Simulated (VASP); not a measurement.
# MnO (rocksalt type) (Fm-3m) in VASP: notebook

MnO (rocksalt type) is run at these levels: PBE; tasks: single point.

All numbers are computed with VASP 6.6.1; they aren't measurements. Logs are shortened: lines on timing, memory, paths and dates and some standing lists are left out, and cuts for length are marked.

**1. The cell of the first run**

It takes space group Fm-3m (No. 225, cubic). The conventional cell has a = 4.439 Å, b = 4.439 Å, c = 4.439 Å, α = 90.00°, β = 90.00°, γ = 90.00°. Mn (site symmetry m-3m) has 6 O at 2.22 Å within 2.9 Å. Within 2.9 Å of O (site symmetry m-3m) lie 6 Mn at 2.22 Å.

**2. Single point, PBE, collinear spin, ferromagnetic start**

File INCAR:

```
  PREC = Accurate
  ENCUT = 520
  EDIFF = 1E-6
  ISMEAR = -1
  SIGMA = 0.05
  LREAL = False
  LASPH = True
  NELM = 150
  ALGO = Normal
  ISIF = 2
  LWAVE = False
  LCHARG = True
  ISPIN = 2
  MAGMOM = 4 0
  LORBIT = 11
  LMAXMIX = 4
  GGA = PE
  LELF = True
  LVHAR = True
  NBANDS = 20
```

File KPOINTS:

```
Automatic mesh
0
Gamma
  13 13 13
```

File POSCAR:

```
MnO
1.0
    0.0000000000      2.2197066550      2.2197066550
    2.2197066550      0.0000000000      2.2197066550
    2.2197066550      2.2197066550      0.0000000000
Mn O
1 1
Direct
    0.0000000000      0.0000000000      0.0000000000
    0.5000000000      0.5000000000      0.5000000000
```

Potentials or basis: VASP PAW PBE potentials, release 64 (Mn_pv, O).

Run with:

```bash
$ cat potpaw_PBE.64/Mn_pv/POTCAR potpaw_PBE.64/O/POTCAR > POTCAR
$ mpirun -np 1 vasp_std > vasp.out
```

OUTCAR:

```text
PREC = Accurate
   ENCUT = 520
   EDIFF = 1E-6
   ISMEAR = -1
   LREAL = False
   LASPH = True
   NELM = 150
   ISIF = 2
   ISPIN = 2
   LORBIT = 11
   GGA = PE

 ion  position               nearest neighbor table
   1  0.000  0.000  0.000-   2 2.22   2 2.22   2 2.22   2 2.22   2 2.22   2 2.22
   2  0.500  0.500  0.500-   1 2.22   1 2.22   1 2.22   1 2.22   1 2.22   1 2.22

  LATTYP: Found a face centered cubic cell.
 ALAT       =     4.4394133100

  Lattice vectors:

 A1 = (   0.0000000000,   2.2197066550,   2.2197066550)
 A2 = (   2.2197066550,   0.0000000000,   2.2197066550)
 A3 = (   2.2197066550,   2.2197066550,   0.0000000000)

Analysis of symmetry for initial positions (statically):
=====================================================================
 Subroutine PRICEL returns:
 Original cell was already a primitive cell.

 Routine SETGRP: Setting up the symmetry group for a
 face centered cubic supercell.

 Subroutine GETGRP returns: Found 48 space group operations
 (whereof 48 operations were pure point group operations)
 out of a pool of 48 trial point group operations.

The static configuration has the point symmetry O_h .

Analysis of symmetry for dynamics (positions and initial velocities):
=====================================================================
 Subroutine PRICEL returns:
 Original cell was already a primitive cell.

 Routine SETGRP: Setting up the symmetry group for a
 face centered cubic supercell.

 Subroutine GETGRP returns: Found 48 space group operations
 (whereof 48 operations were pure point group operations)
 out of a pool of 48 trial point group operations.

The dynamic configuration has the point symmetry O_h .

Analysis of structural, dynamic, and magnetic symmetry:
=====================================================================
 Subroutine PRICEL returns:
 Original cell was already a primitive cell.

 Routine SETGRP: Setting up the symmetry group for a
 face centered cubic supercell.

 Subroutine GETGRP returns: Found 48 space group operations
 (whereof 48 operations were pure point group operations)
 out of a pool of 48 trial point group operations.

The overall configuration has the point symmetry O_h .

 Subroutine INISYM returns: Found 48 space group operations
 (whereof 48 operations are pure point group operations),
 and found     1 'primitive' translations

----------------------------------------------------------------------------------------
[... 113 lines left out ...]
     AMIX_MAG =   1.60;   BMIX_MAG =  1.00
  volume/ion in A,a.u.               =      10.94        73.80
  Fermi-wavevector in a.u.,A,eV,Ry     =   1.562022  2.951793 33.197023  2.439912
  Thomas-Fermi vector in A             =   2.665001
   LORBIT       =     11    0 simple, 1 ext, 2 COOP (PROOUT), +10 PAW based schemes
   GGA     = PE    functional components
   LHFCALC =     F    Hartree Fock is set to
   AEXX    =    0.0000 exact exchange contribution
   IVDW    =     0    specifies the selected vdW correction
   LEPSILON=     F    determine dielectric tensor
   LRPA    =     F    only Hartree local field effects (RPA)
 spin polarized calculation
  energy-cutoff  :      520.00
  volume of cell :       21.87
 maximum number of plane-waves:       609
   NGX = 11   NGY = 11   NGZ = 11

 number of electron      18.9999992 magnetization       4.7434244

 Free energy of the ion-electron system (eV)
  ---------------------------------------------------
  ext. energy  EPLUGINS =         0.00000000
  ---------------------------------------------------
  free energy    TOTEN  =       -16.40556906 eV

  energy without entropy =      -16.39685568  energy(sigma->0) =      -16.40121237

 E-fermi :   7.5860     XC(G=0): -11.8899

 val. band max:        7.5688550547   @ k =  -0.3077   0.2308   0.0769
 cond. band min:       7.6025846982   @ k =   0.4615   0.0769   0.0000
 fundamental gap:      0.0337296436
 Fermi energy:         7.5859874620

 spin component 1

 k-point     1 :       0.0000    0.0000    0.0000
  band No.  band energies     occupation
      1     -42.7770      1.00000
      2     -42.7770      1.00000
      3     -42.7770      1.00000
      4     -12.7188      1.00000
      5       3.8206      1.00000
      6       3.8207      1.00000
[... 541 lines left out ...]
     19      30.0571      0.00000
     20      31.1411      0.00000

 [... further k-points ...]

 spin component 2

 k-point     1 :       0.0000    0.0000    0.0000
  band No.  band energies     occupation
      1     -38.1337      1.00000
      2     -38.1337      1.00000
      3     -38.1337      1.00000
      4     -12.2830      1.00000
      5       4.2011      1.00000
      6       4.2011      1.00000
[... 541 lines left out ...]
     19      31.2675      0.00000
     20      31.9112      0.00000

 [... further k-points ...]

------------------------ aborting loop because EDIFF is reached ----------------------------------------

  FORCE on cell =-STRESS in cart. coord.  units (eV):
  Direction    XX          YY          ZZ          XY          YZ          ZX
  --------------------------------------------------------------------------------------
  -------------------------------------------------------------------------------------
  Total        0.0240784      0.0240784      0.0240784      0.0000000     -0.0000000     -0.0000000
  in kB        1.7636883      1.7636883      1.7636883      0.0000000     -0.0000000     -0.0000000
  external PRESSURE =       1.7636883 kB  Pullay stress =       0.0000000 kB

 VOLUME and BASIS-vectors are now :
 -----------------------------------------------------------------------------
  energy-cutoff  :      520.00
  volume of cell :       21.87
      direct lattice vectors                 reciprocal lattice vectors
     0.000000000  2.219706655  2.219706655    -0.225254990  0.225254990  0.225254990
     2.219706655  0.000000000  2.219706655     0.225254990 -0.225254990  0.225254990
     2.219706655  2.219706655  0.000000000     0.225254990  0.225254990 -0.225254990

 POSITION                                       TOTAL-FORCE (eV/Angst)
 -----------------------------------------------------------------------------------
      0.00000      0.00000      0.00000        -0.000000      0.000000     -0.000000
      2.21971      2.21971      2.21971         0.000000     -0.000000      0.000000
 -----------------------------------------------------------------------------------
    total drift:                                0.000000     -0.000000     -0.000000

  FREE ENERGIE OF THE ION-ELECTRON SYSTEM (eV)
  ---------------------------------------------------
  free  energy   TOTEN  =       -16.4055690594 eV

  energy  without entropy=      -16.3968556791  energy(sigma->0) =      -16.40121237

 total charge

# of ion       s       p       d       tot
------------------------------------------
    1        0.204   6.177   4.978  11.359
    2        1.561   3.415   0.000   4.976
--------------------------------------------------
tot          1.765   9.592   4.978  16.335

 magnetization (x)

# of ion       s       p       d       tot
------------------------------------------
    1        0.034   0.026   4.252   4.312
    2        0.030   0.168   0.000   0.199
--------------------------------------------------
tot          0.065   0.194   4.252   4.510
```

stdout:

```text
POSCAR found type information on POSCAR MnO
 POSCAR found :  2 types and       2 ions
 scaLAPACK will be used
 LDA part: xc-table for (Slater+PW92), standard interpolation
 POSCAR, INCAR and KPOINTS ok, starting setup
 FFT: planning ... GRIDC
 FFT: planning ... GRID_SOFT
 FFT: planning ... GRID
 WAVECAR not read
 entering main loop
```

Run time: 33 s. Hardware: 1 thread of Intel Xeon Platinum 8488C (Sapphire Rapids), shared host; peak memory 0.18 GiB.

Results:

```yaml
Free_energy: -16.4056 eV
Pressure: 0.2 GPa
Net_moment: 4.74 μB per cell
Site_moments: Mn +4.31; O +0.20 μB
Valence_electrons_inside_the_program's_atomic_spheres: Mn 11.36; O 4.98
```

Caveat: a cell with one magnetic atom can't hold antiferromagnetic order, which such compounds often take; semilocal functionals often make such compounds metallic where correlation or magnetic order opens a gap, which also shifts bond lengths. With open d or f shells a metallic result of PBE can be an artefact of self-interaction; +U or a hybrid may open a gap.

**3. Single point, PBE, collinear spin, ferromagnetic start**

File INCAR:

```
SYSTEM = MnO
PREC = Accurate ; ENCUT = 520
EDIFF = 1E-6 ; ISMEAR = -1
SIGMA = 0.05 ; LREAL = .FALSE.
LASPH = .TRUE. ; NELM = 150
ALGO = Normal ; ISIF = 2
LWAVE = .FALSE. ; LCHARG = .TRUE.
ISPIN = 2 ; MAGMOM = 4 0
LORBIT = 11 ; LMAXMIX = 4
GGA = PE ; LELF = .TRUE.
LVHAR = .TRUE. ; NBANDS = 20
```

File KPOINTS:

```
regular mesh
0
G
  13 13 13
  0 0 0
```

POSCAR is that of step 2.

Potentials or basis: VASP PAW PBE potentials, release 64 (Mn_pv, O).

Run with:

```bash
$ cat potpaw_PBE.64/Mn_pv/POTCAR potpaw_PBE.64/O/POTCAR > POTCAR
$ mpirun -np 1 vasp_std > vasp.out
```

OUTCAR:

```text
SYSTEM = MnO
   PREC = Accurate
   ENCUT = 520
   EDIFF = 1E-6
   ISMEAR = -1
   LREAL = .FALSE.
   LASPH = .TRUE.
   NELM = 150
   ISIF = 2
   ISPIN = 2
   LORBIT = 11
   GGA = PE

 ion  position               nearest neighbor table
   1  0.000  0.000  0.000-   2 2.22   2 2.22   2 2.22   2 2.22   2 2.22   2 2.22
   2  0.500  0.500  0.500-   1 2.22   1 2.22   1 2.22   1 2.22   1 2.22   1 2.22

  LATTYP: Found a face centered cubic cell.
 ALAT       =     4.4394133100

  Lattice vectors:

 A1 = (   0.0000000000,   2.2197066550,   2.2197066550)
 A2 = (   2.2197066550,   0.0000000000,   2.2197066550)
 A3 = (   2.2197066550,   2.2197066550,   0.0000000000)

Analysis of symmetry for initial positions (statically):
=====================================================================
 Subroutine PRICEL returns:
 Original cell was already a primitive cell.

 Routine SETGRP: Setting up the symmetry group for a
 face centered cubic supercell.

[... 750 lines left out ...]
      5       4.2011      1.00000
      6       4.2011      1.00000
[... 541 lines left out ...]
     19      31.2675      0.00000
     20      31.9112      0.00000

 [... further k-points ...]

------------------------ aborting loop because EDIFF is reached ----------------------------------------

  FORCE on cell =-STRESS in cart. coord.  units (eV):
  Direction    XX          YY          ZZ          XY          YZ          ZX
  --------------------------------------------------------------------------------------
  -------------------------------------------------------------------------------------
  Total        0.0240784      0.0240784      0.0240784      0.0000000     -0.0000000     -0.0000000
  in kB        1.7636883      1.7636883      1.7636883      0.0000000     -0.0000000     -0.0000000
  external PRESSURE =       1.7636883 kB  Pullay stress =       0.0000000 kB

 VOLUME and BASIS-vectors are now :
 -----------------------------------------------------------------------------
  energy-cutoff  :      520.00
  volume of cell :       21.87
      direct lattice vectors                 reciprocal lattice vectors
     0.000000000  2.219706655  2.219706655    -0.225254990  0.225254990  0.225254990
     2.219706655  0.000000000  2.219706655     0.225254990 -0.225254990  0.225254990
     2.219706655  2.219706655  0.000000000     0.225254990  0.225254990 -0.225254990

 POSITION                                       TOTAL-FORCE (eV/Angst)
 -----------------------------------------------------------------------------------
      0.00000      0.00000      0.00000        -0.000000      0.000000     -0.000000
      2.21971      2.21971      2.21971         0.000000     -0.000000      0.000000
 -----------------------------------------------------------------------------------
    total drift:                                0.000000     -0.000000     -0.000000

  FREE ENERGIE OF THE ION-ELECTRON SYSTEM (eV)
  ---------------------------------------------------
  free  energy   TOTEN  =       -16.4055690594 eV

  energy  without entropy=      -16.3968556791  energy(sigma->0) =      -16.40121237

 total charge

# of ion       s       p       d       tot
------------------------------------------
    1        0.204   6.177   4.978  11.359
    2        1.561   3.415   0.000   4.976
--------------------------------------------------
tot          1.765   9.592   4.978  16.335

 magnetization (x)

# of ion       s       p       d       tot
------------------------------------------
    1        0.034   0.026   4.252   4.312
    2        0.030   0.168   0.000   0.199
--------------------------------------------------
tot          0.065   0.194   4.252   4.510
```

OSZICAR:

```text
N       E                     dE             d eps       ncg     rms          rms(c)
DAV:   1     0.169710379310E+03    0.16971E+03   -0.10318E+04  6752   0.112E+03
DAV:   2    -0.101932796358E+02   -0.17990E+03   -0.16780E+03  6932   0.328E+02
DAV:   3    -0.186573661635E+02   -0.84641E+01   -0.83711E+01  7580   0.767E+01
DAV:   4    -0.187198949602E+02   -0.62529E-01   -0.62513E-01  7688   0.681E+00
DAV:   5    -0.187204423212E+02   -0.54736E-03   -0.54735E-03  7556   0.634E-01    0.139E+01
DAV:   6    -0.167267704769E+02    0.19937E+01   -0.97889E+00  9204   0.344E+01    0.133E+01
DAV:   7    -0.164173568807E+02    0.30941E+00   -0.12818E+00  7752   0.163E+01    0.787E+00
DAV:   8    -0.164166444377E+02    0.71244E-03   -0.11806E-01  7392   0.254E+00    0.469E+00
DAV:   9    -0.164030446755E+02    0.13600E-01   -0.37708E-02  7076   0.207E+00    0.115E+00
DAV:  10    -0.164051767857E+02   -0.21321E-02   -0.69492E-03  7348   0.965E-01    0.234E-01
DAV:  11    -0.164054904309E+02   -0.31365E-03   -0.10817E-03  7684   0.305E-01    0.107E-01
DAV:  12    -0.164055525871E+02   -0.62156E-04   -0.51422E-05  7456   0.897E-02    0.302E-02
DAV:  13    -0.164055619357E+02   -0.93487E-05   -0.91107E-06  7712   0.264E-02    0.314E-02
DAV:  14    -0.164055691205E+02   -0.71847E-05   -0.54411E-06  7420   0.189E-02    0.670E-03
DAV:  15    -0.164055690594E+02    0.61067E-07   -0.26920E-07  4180   0.491E-03
   1 F= -.16405569E+02 E0= -.16401212E+02  d E =-.871338E-02  mag=     4.7435
```

Wall time 33 s (1 thread of Intel Xeon Platinum 8488C (Sapphire Rapids), shared host); peak memory 0.18 GiB.

What came out:

* Free energy: -16.4056 eV
* Pressure: 0.2 GPa
* Net moment: 4.74 μB per cell
* Site moments: Mn +4.31; O +0.20 μB
* Valence electrons inside the program's atomic spheres: Mn 11.36; O 4.98

Levels at points of the mesh, in eV from the Fermi level:
Spin up:
```
           k point  band 10  band 11  band 12  band 13  band 14  band 15
(0.00, 0.00, 0.00)    -3.21    -2.68    -2.68    -0.49    14.00    16.38
```
Spin down:
| k point | band 4 | band 5 | band 6 | band 7 | band 8 | band 9 | band 10 | band 11 |
| --- | --- | --- | --- | --- | --- | --- | --- | --- |
| (0.00, 0.00, 0.00) | -19.87 | -3.38 | -3.38 | -3.38 | 0.73 | 0.73 | 0.73 | 0.81 |

Caveat: a cell with one magnetic atom can't hold antiferromagnetic order, which such compounds often take; semilocal functionals often make such compounds metallic where correlation or magnetic order opens a gap, which also shifts bond lengths.
